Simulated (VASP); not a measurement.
# Bi2Te5 (P4/mmm) in VASP: further runs, part 2 of 2

VASP 6.6.1. Earlier steps stand in the parts before.

### 3 Single point, PBE

This run uses another cell than the first one, of 36.90 Å³/atom.

Contents of INCAR:

```
ALGO = Normal
EDIFF = 1E-7
ENCUT = 520
GGA = PE
ISIF = 2
ISMEAR = 0
LASPH = True
LCHARG = False
LREAL = False
LWAVE = False
NBANDS = 39
NELM = 80
PREC = Accurate
SIGMA = 0.1
```

Contents of KPOINTS:

```
k-points
0
Gamma
  4 4 12
```

Contents of POSCAR:

```
Bi2Te5
1.0
    8.9335635984      0.0000000000      0.0000000000
    0.0000000000      8.9335635984      0.0000000000
    0.0000000000      0.0000000000      3.2360669232
Bi Te
2 5
Direct
    0.5000000000      0.0000000000      0.0000000000
    0.0000000000      0.5000000000      0.0000000000
    0.7400881540      0.7400881540      0.0000000000
    0.2599118460      0.2599118460      0.0000000000
    0.2599118460      0.7400881540      0.0000000000
    0.7400881540      0.2599118460      0.0000000000
    0.5000000000      0.5000000000      0.5000000000
```

Potentials or basis: VASP PAW PBE potentials, release 64 (Bi_d, Te).

Started as:

```console
$ cat potpaw_PBE.64/Bi_d/POTCAR potpaw_PBE.64/Te/POTCAR > POTCAR
$ mpirun -np 1 vasp_std > vasp.out
```

OUTCAR:

```text
EDIFF = 1E-7
   ENCUT = 520
   GGA = PE
   ISIF = 2
   ISMEAR = 0
   LASPH = True
   LREAL = False
   NELM = 80
   PREC = Accurate

 ion  position               nearest neighbor table
   1  0.500  0.000  0.000-   3 3.16   4 3.16   5 3.16   6 3.16
   2  0.000  0.500  0.000-   3 3.16   4 3.16   5 3.16   6 3.16
   3  0.740  0.740  0.000-   1 3.16   2 3.16   7 3.44   7 3.44
   4  0.260  0.260  0.000-   1 3.16   2 3.16   7 3.44   7 3.44
   5  0.260  0.740  0.000-   1 3.16   2 3.16   7 3.44   7 3.44
   6  0.740  0.260  0.000-   1 3.16   2 3.16   7 3.44   7 3.44
   7  0.500  0.500  0.500-   3 3.44   4 3.44   5 3.44   6 3.44   3 3.44   4 3.44   5 3.44   6 3.44

  LATTYP: Found a simple tetragonal cell.
 ALAT       =     8.9335635984
 C/A-ratio  =     0.3622369604

  Lattice vectors:

 A1 = (   8.9335635984,   0.0000000000,   0.0000000000)
 A2 = (   0.0000000000,   8.9335635984,   0.0000000000)
 A3 = (   0.0000000000,   0.0000000000,   3.2360669232)

Analysis of symmetry for initial positions (statically):
=====================================================================
 Subroutine PRICEL returns:
 Original cell was already a primitive cell.

 Routine SETGRP: Setting up the symmetry group for a
 simple tetragonal supercell.

 Subroutine GETGRP returns: Found 16 space group operations
 (whereof 16 operations were pure point group operations)
 out of a pool of 16 trial point group operations.

The static configuration has the point symmetry D_4h.

Analysis of symmetry for dynamics (positions and initial velocities):
=====================================================================
 Subroutine PRICEL returns:
 Original cell was already a primitive cell.

 Routine SETGRP: Setting up the symmetry group for a
 simple tetragonal supercell.

 Subroutine GETGRP returns: Found 16 space group operations
 (whereof 16 operations were pure point group operations)
 out of a pool of 16 trial point group operations.

The dynamic configuration has the point symmetry D_4h.

 Subroutine INISYM returns: Found 16 space group operations
 (whereof 16 operations are pure point group operations),
 and found     1 'primitive' translations

----------------------------------------------------------------------------------------

                                     Primitive cell

  volume of cell :     258.2658

  direct lattice vectors                    reciprocal lattice vectors
     8.933563598  0.000000000  0.000000000     0.111937413  0.000000000  0.000000000
     0.000000000  8.933563598  0.000000000     0.000000000  0.111937413  0.000000000
     0.000000000  0.000000000  3.236066923     0.000000000  0.000000000  0.309017095

  length of vectors
     8.933563598  8.933563598  3.236066923     0.111937413  0.111937413  0.309017095

  position of ions in fractional coordinates (direct lattice)
     0.500000000  0.000000000  0.000000000
     0.000000000  0.500000000  0.000000000
     0.740088154  0.740088154  0.000000000
     0.259911846  0.259911846  0.000000000
     0.259911846  0.740088154  0.000000000
[... 40 lines left out ...]
            Coordinates               Weight
  0.000000  0.000000  0.000000      1.000000
  0.250000  0.000000  0.000000      4.000000
  0.500000  0.000000  0.000000      2.000000
  0.250000  0.250000  0.000000      4.000000
  0.500000  0.250000  0.000000      4.000000
  0.500000  0.500000  0.000000      1.000000
[... 16 lines left out ...]
  0.500000  0.250000  0.250000      8.000000
  0.500000  0.500000  0.250000      2.000000
 [... further k-points ...]
   k-points           NKPTS =     42   k-points in BZ     NKDIM =     42   number of bands    NBANDS=     39
   number of dos      NEDOS =    301   number of ions     NIONS =      7
   total plane-waves  NPLWV = 117600
   dimension x,y,z NGX =    70 NGY =   70 NGZ =   24
   dimension x,y,z NGXF=   140 NGYF=  140 NGZF=   48
   ions per type =               2   5
   NGX,Y,Z   is equivalent  to a cutoff of  13.03, 13.03, 12.33 a.u.
   NGXF,Y,Z  is equivalent  to a cutoff of  26.05, 26.05, 24.66 a.u.
 SYSTEM =  unknown system
   PREC   = accura    normal or accurate (medium, high low for compatibility)
   ISTART =      0    job   : 0-new  1-cont  2-samecut
   ICHARG =      2    charge: 1-file 2-atom 10-const
   ISPIN  =      1    spin polarized calculation?
   LNONCOLLINEAR =      F non collinear calculations
   LSORBIT =      F    spin-orbit coupling
   LASPH  =      T    aspherical Exc in radial PAW
   ENCUT  =  520.0 eV  38.22 Ry    6.18 a.u.  16.61 16.61  6.02*2*pi/ulx,y,z
   NELM   =     80;   NELMIN=  2; NELMDL= -5     # of ELM steps
   EDIFF  = 0.1E-06   stopping-criterion for ELM
   LREAL  =      F    real-space projection
   EDIFFG = 0.1E-05   stopping-criterion for IOM
   NSW    =      0    number of steps for IOM
   IBRION =     -1    ionic relax: 0-MD 1-quasi-New 2-CG
   NFREE  =      0    steps in history (QN), initial steepest desc. (CG)
   ISIF   =      2    stress and relaxation
   ISYM   =      2    0-nonsym 1-usesym 2-fastsym
   POTIM  = 0.5000    time-step for ionic-motion
   TEBEG  =    0.0;   TEEND  =   0.0 temperature during run
   PSTRESS=    0.0 pullay stress
   NELECT =      60.0000    total number of electrons
   NUPDOWN=      -1.0000    fix difference up-down
   EMIN   =  10.00;   EMAX   =-10.00  energy-range for DOS
   EFERMI =   0.00;   METHOD = LEGACY
   ISMEAR =     0;   SIGMA  =   0.10  broadening in eV -4-tet -1-fermi 0-gaus
   EFERMI_NEDOS =   21; number of points for ismear=-14 and -15
   IALGO  =     38    algorithm
   IMIX   =      4    mixing-type and parameters
     AMIX     =   0.40;   BMIX     =  1.00
     AMIX_MAG =   1.60;   BMIX_MAG =  1.00
  volume/ion in A,a.u.               =      36.90       248.98
  Fermi-wavevector in a.u.,A,eV,Ry     =   1.006398  1.901816 13.780472  1.012836
  Thomas-Fermi vector in A             =   2.139137
   LORBIT       =      0    0 simple, 1 ext, 2 COOP (PROOUT), +10 PAW based schemes
   GGA     = PE    functional components
   LHFCALC =     F    Hartree Fock is set to
   AEXX    =    0.0000 exact exchange contribution
   IVDW    =     0    specifies the selected vdW correction
   LEPSILON=     F    determine dielectric tensor
   LRPA    =     F    only Hartree local field effects (RPA)
 non-spin polarized calculation
 Gauss-broadening in eV      SIGMA  =   0.10
  energy-cutoff  :      520.00
  volume of cell :      258.27
 maximum number of plane-waves:      7008
 NGX is ok and might be reduce to    70

 number of electron      60.0000010 magnetization

 Free energy of the ion-electron system (eV)
  ---------------------------------------------------
  ext. energy  EPLUGINS =         0.00000000
  ---------------------------------------------------
  free energy    TOTEN  =       -22.32187400 eV

  energy without entropy =      -22.29662258  energy(sigma->0) =      -22.30924829

 E-fermi :   5.1896     XC(G=0):  -8.7410

 val. band max:        5.1803484006   @ k =   0.2500   0.0000   0.4167
 cond. band min:       5.2052240361   @ k =   0.2500   0.0000   0.0000
 fundamental gap:      0.0248756354
 Fermi energy:         5.1895557874

 k-point     1 :       0.0000    0.0000    0.0000
  band No.  band energies     occupation
      1     -18.0055      2.00000
      2     -18.0053      2.00000
      3     -17.9151      2.00000
      4     -17.9140      2.00000
      5     -17.8959      2.00000
      6     -17.8956      2.00000
[... 997 lines left out ...]
     38       9.4238      0.00000
     39      10.2502      0.00000

 [... further k-points ...]

------------------------ aborting loop because EDIFF is reached ----------------------------------------

  FORCE on cell =-STRESS in cart. coord.  units (eV):
  Direction    XX          YY          ZZ          XY          YZ          ZX
  --------------------------------------------------------------------------------------
  -------------------------------------------------------------------------------------
  Total       -0.0300930     -0.0300930     -0.1031311      0.0000000      0.0000000     -0.0000000
  in kB       -0.1866850     -0.1866850     -0.6397837      0.0000000      0.0000000     -0.0000000
  external PRESSURE =      -0.3377179 kB  Pullay stress =       0.0000000 kB

 VOLUME and BASIS-vectors are now :
 -----------------------------------------------------------------------------
  energy-cutoff  :      520.00
  volume of cell :      258.27
      direct lattice vectors                 reciprocal lattice vectors
     8.933563598  0.000000000  0.000000000     0.111937413  0.000000000  0.000000000
     0.000000000  8.933563598  0.000000000     0.000000000  0.111937413  0.000000000
     0.000000000  0.000000000  3.236066923     0.000000000  0.000000000  0.309017095

 POSITION                                       TOTAL-FORCE (eV/Angst)
 -----------------------------------------------------------------------------------
      4.46678      0.00000      0.00000        -0.000000     -0.000000      0.000000
      0.00000      4.46678      0.00000        -0.000000     -0.000000      0.000000
      6.61162      6.61162      0.00000         0.002328      0.002328     -0.000000
      2.32194      2.32194      0.00000        -0.002328     -0.002328      0.000000
      2.32194      6.61162      0.00000        -0.002328      0.002328     -0.000000
      6.61162      2.32194      0.00000         0.002328     -0.002328      0.000000
      4.46678      4.46678      1.61803        -0.000000     -0.000000      0.000000
 -----------------------------------------------------------------------------------
    total drift:                               -0.000000     -0.000000      0.000000

  FREE ENERGIE OF THE ION-ELECTRON SYSTEM (eV)
  ---------------------------------------------------
  free  energy   TOTEN  =       -22.3218739988 eV

  energy  without entropy=      -22.2966225775  energy(sigma->0) =      -22.30924829
```

OSZICAR:

```text
N       E                     dE             d eps       ncg     rms          rms(c)
DAV:   1     0.508711170899E+03    0.50871E+03   -0.26108E+04  3508   0.140E+03
DAV:   2     0.301134657820E+02   -0.47860E+03   -0.46369E+03  3708   0.329E+02
DAV:   3    -0.201919912671E+02   -0.50305E+02   -0.48133E+02  4050   0.124E+02
DAV:   4    -0.223681738750E+02   -0.21762E+01   -0.21600E+01  3886   0.280E+01
DAV:   5    -0.224651373560E+02   -0.96963E-01   -0.96927E-01  4758   0.568E+00    0.117E+01
DAV:   6    -0.223125811149E+02    0.15256E+00   -0.31302E-01  4152   0.306E+00    0.741E+00
DAV:   7    -0.223231388193E+02   -0.10558E-01   -0.13530E-01  4034   0.139E+00    0.114E+00
DAV:   8    -0.223217523927E+02    0.13864E-02   -0.12251E-02  3780   0.583E-01    0.717E-01
DAV:   9    -0.223218724162E+02   -0.12002E-03   -0.29356E-03  3779   0.237E-01    0.306E-01
DAV:  10    -0.223218713893E+02    0.10270E-05   -0.42669E-04  3817   0.105E-01    0.919E-02
DAV:  11    -0.223218781777E+02   -0.67884E-05   -0.84242E-05  4098   0.421E-02    0.383E-02
DAV:  12    -0.223218750409E+02    0.31367E-05   -0.15190E-05  3775   0.213E-02    0.906E-03
DAV:  13    -0.223218744898E+02    0.55111E-06   -0.35725E-06  3567   0.711E-03    0.293E-03
DAV:  14    -0.223218741832E+02    0.30664E-06   -0.55041E-07  3486   0.340E-03    0.152E-03
DAV:  15    -0.223218739529E+02    0.23030E-06   -0.81702E-08  2317   0.139E-03    0.167E-03
DAV:  16    -0.223218739988E+02   -0.45873E-07   -0.18093E-08  2135   0.792E-04
   1 F= -.22321874E+02 E0= -.22309248E+02  d E =-.252514E-01
```

stdout:

```text
POSCAR found type information on POSCAR BiTe
 POSCAR found :  2 types and       7 ions
 scaLAPACK will be used
 LDA part: xc-table for (Slater+PW92), standard interpolation
 POSCAR, INCAR and KPOINTS ok, starting setup
 FFT: planning ... GRIDC
 FFT: planning ... GRID_SOFT
 FFT: planning ... GRID
 WAVECAR not read
 entering main loop
```

Wall time 3.5 min (1 thread of Intel Xeon 6975P-C (Granite Rapids), shared host); peak memory 0.53 GiB.

Results:

* Free energy: -22.3219 eV
* Pressure: 0.0 GPa
* Largest force: 0.003 eV/Å
* Band gap on the k mesh: zero (bands 30 and 31 overlap by 2.46 eV)

Forces on the atoms (eV/Å):
```
Bi   0.000  0.000  0.000
Bi   0.000  0.000  0.000
Te   0.002  0.002  0.000
Te  -0.002 -0.002  0.000
Te  -0.002  0.002  0.000
Te   0.002 -0.002  0.000
Te   0.000  0.000  0.000
```

Caveat: spin-orbit coupling is left out, which moves the levels of the heavy elements.

The gap in the log of VASP goes by the Fermi energy; the results here count the filled bands.